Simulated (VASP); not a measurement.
# Sn (I4_1/amd) in VASP: vibrations by perturbation theory with PBE

Aim: the vibrations by perturbation theory of Sn with PBE.

Everything below comes from runs of VASP 6.6.1. Logs are shortened: lines on timing, memory, paths and dates and some standing lists are left out, and cuts for length are marked.

## Step 1: The cell of the first run

Symmetry: I4_1/amd, No. 141, tetragonal system. The conventional cell has a = 5.651 Å, b = 5.651 Å, c = 3.043 Å, α = 90.00°, β = 90.00°, γ = 90.00°. Sn (site symmetry -4m2) has 10 Sn at 2.93 to 3.63 Å within 3.9 Å.

## Step 2: Vibrations by perturbation theory, PBE

File INCAR:

```
PREC = Accurate
ENCUT = 500
EDIFF = 1E-8
ISMEAR = 0
SIGMA = 0.3
LREAL = F
LASPH = T
NELM = 120
ALGO = Normal
ISIF = 2
LWAVE = F
LCHARG = F
GGA = PE
NBANDS = 21
IBRION = 8
NSW = 1
GGA_COMPAT = F
```

File KPOINTS:

```
Automatic mesh
0
Gamma
  16 16 16
```

File POSCAR:

```
Sn
1.0
   -2.8255567647      2.8255567647      1.5215805696
    2.8255567647     -2.8255567647      1.5215805696
    2.8255567647      2.8255567647     -1.5215805696
Sn
2
Direct
    0.0000000000      0.0000000000      0.0000000000
    0.7500000000      0.2500000000      0.5000000000
```

Potentials or basis: VASP PAW PBE potentials, release 64 (Sn_d).

The run is started by

```console
$ cat potpaw_PBE.64/Sn_d/POTCAR > POTCAR
$ mpirun -np 1 vasp_std > vasp.out
```

OUTCAR:

```text
PREC = Accurate
   ENCUT = 500
   EDIFF = 1E-8
   ISMEAR = 0
   LREAL = F
   LASPH = T
   NELM = 120
   ISIF = 2
   GGA = PE
   IBRION = 8
   NSW = 1

 ion  position               nearest neighbor table
   1  0.000  0.000  0.000-   2 2.93   2 2.93   2 2.93   2 2.93   2 3.63   2 3.63   2 3.63   2 3.63

   2  0.750  0.250  0.500-   1 2.93   1 2.93   1 2.93   1 2.93   1 3.63   1 3.63   1 3.63   1 3.63

  LATTYP: Found a body centered tetragonal cell.
 ALAT       =     5.6511135294
 C/A-ratio  =     0.5385064595

  Lattice vectors:

 A1 = (  -2.8255567647,   2.8255567647,   1.5215805696)
 A2 = (   2.8255567647,  -2.8255567647,   1.5215805696)
 A3 = (   2.8255567647,   2.8255567647,  -1.5215805696)

Analysis of symmetry for initial positions (statically):
=====================================================================
 Subroutine PRICEL returns:
 Original cell was already a primitive cell.

 Routine SETGRP: Setting up the symmetry group for a
 body centered tetragonal supercell.

 Subroutine GETGRP returns: Found 16 space group operations
 (whereof  8 operations were pure point group operations)
 out of a pool of 16 trial point group operations.

The static configuration has the point symmetry D_2d.
 The point group associated with its full space group is D_4h.

Analysis of symmetry for dynamics (positions and initial velocities):
=====================================================================
 Subroutine PRICEL returns:
 Original cell was already a primitive cell.

 Routine SETGRP: Setting up the symmetry group for a
 body centered tetragonal supercell.

 Subroutine GETGRP returns: Found 16 space group operations
 (whereof  8 operations were pure point group operations)
 out of a pool of 16 trial point group operations.

The dynamic configuration has the point symmetry D_2d.
 The point group associated with its full space group is D_4h.

 Subroutine INISYM returns: Found 16 space group operations
 (whereof  8 operations are pure point group operations),
 and found     1 'primitive' translations
[... 747 lines left out ...]
     2.825556765  2.825556765 -1.521580570     0.176956275  0.176956275  0.000000000

 POSITION                                       TOTAL-FORCE (eV/Angst)
 -----------------------------------------------------------------------------------
      0.00000      0.00000      0.00000        -0.000000     -0.000000     -0.000000
      0.00000      2.82556      0.76079         0.000000      0.000000      0.000000
 -----------------------------------------------------------------------------------
    total drift:                                0.000000     -0.000000      0.000000

  FREE ENERGIE OF THE ION-ELECTRON SYSTEM (eV)
  ---------------------------------------------------
  free  energy   TOTEN  =        -7.3927205504 eV

  energy  without entropy=       -7.3574519460  energy(sigma->0) =       -7.37508625

[... ionic steps 2 to 3 ...]

--------------------------------------- Ionic step        4  -------------------------------------------

------------------------ aborting loop because EDIFF is reached ----------------------------------------

[... ionic steps 5 to 5 ...]

--------------------------------------- Ionic step        6  -------------------------------------------

 Free energy of the ion-electron system (eV)
  ---------------------------------------------------
  ---------------------------------------------------
  free energy    TOTEN  =        -0.20778115 eV

  energy without entropy =       -0.20778115

------------------------ aborting loop because EDIFF is reached ----------------------------------------

 INTERNAL STRAIN TENSOR  FOR ION    1  DIRECTION 3   (eV/Angst):
 -----------------------------------------------------------------------------
    -3.69495  0.00000  0.00000
     0.00000  3.69036  0.00000
     0.00000  0.00000 -0.00023

 INTERNAL STRAIN TENSOR FOR ION    2 for displacements in x,y,z  (eV/Angst):
          X           Y           Z          XY          YZ          ZX
  --------------------------------------------------------------------------------
  x     0.00000     0.00000     0.00000     0.00000     0.00000     2.92594
  y     0.00000     0.00000     0.00000     0.00000    -2.71766     0.00000
  z     3.69266    -3.69266     0.00000     0.00000     0.00000     0.00000

 SECOND DERIVATIVES (NOT SYMMETRIZED)
 ------------------------------------
               1X          1Y          1Z          2X          2Y          2Z
  1X    -6.085072    0.000000    0.000000    6.085072    0.000000    0.000000
  1Y     0.000000   -6.085072    0.000000    0.000000    6.085072    0.000000
  1Z     0.000000    0.000000   -0.518130    0.000000    0.000000    0.518130
  2X     6.085072    0.000000    0.000000   -6.085072    0.000000    0.000000
  2Y     0.000000    6.085072    0.000000    0.000000   -6.085072    0.000000
  2Z     0.000000    0.000000    0.518130    0.000000    0.000000   -0.518130

 Eigenvectors and eigenvalues of the dynamical matrix
 ----------------------------------------------------

   1 f  =    5.005586 THz    31.451024 2PiTHz  166.968372 cm-1    20.701430 meV
             X         Y         Z           dx          dy          dz
      0.000000  0.000000  0.000000     0.707107   -0.000000    0.000000
      0.000000  2.825557  0.760790    -0.707107   -0.000000    0.000000
[... 11 lines left out ...]
   4 f  =    0.000000 THz     0.000000 2PiTHz    0.000001 cm-1     0.000000 meV
             X         Y         Z           dx          dy          dz
      0.000000  0.000000  0.000000    -0.365620   -0.582727    0.163557
      0.000000  2.825557  0.760790    -0.365620   -0.582727    0.163557

   5 f/i=    0.000000 THz     0.000000 2PiTHz    0.000001 cm-1     0.000000 meV
             X         Y         Z           dx          dy          dz
      0.000000  0.000000  0.000000     0.120561    0.117135    0.686837
      0.000000  2.825557  0.760790     0.120561    0.117135    0.686837

   6 f/i=    0.000000 THz     0.000000 2PiTHz    0.000002 cm-1     0.000000 meV
             X         Y         Z           dx          dy          dz
      0.000000  0.000000  0.000000    -0.593116    0.383026    0.038789
      0.000000  2.825557  0.760790    -0.593116    0.383026    0.038789

--------------------------------------------------------------------------------------------------------

 ELASTIC MODULI CONTR FROM IONIC RELAXATION (kBar)
 Direction    XX          YY          ZZ          XY          YZ          ZX
 --------------------------------------------------------------------------------
 XX        -867.7331    867.7331      0.0000      0.0000      0.0000      0.0000
 YY         867.7331   -867.7331      0.0000      0.0000      0.0000      0.0000
 ZZ           0.0000      0.0000      0.0000      0.0000      0.0000      0.0000
 XY           0.0000      0.0000      0.0000      0.0000      0.0000      0.0000
 YZ           0.0000      0.0000      0.0000      0.0000    -40.0194      0.0000
 ZX           0.0000      0.0000      0.0000      0.0000      0.0000    -46.3889
 --------------------------------------------------------------------------------
```

Run time: 46 min. Hardware: 1 thread of AMD EPYC 7R13 (Zen 3), shared host; peak memory 1.8 GiB.

Results:

```
Highest phonon frequency at Γ : 167 cm⁻¹
```

Phonon frequencies in cm⁻¹ (negative: imaginary):
```
              q point       frequencies
(0.000, 0.000, 0.000)  0 0 0 49 167 167
```

Caveat: the cell stands under pressure or tension, which shifts response properties; so wide a smearing shifts energies and pressures; spin-orbit coupling is left out, which moves the levels of the heavy elements.
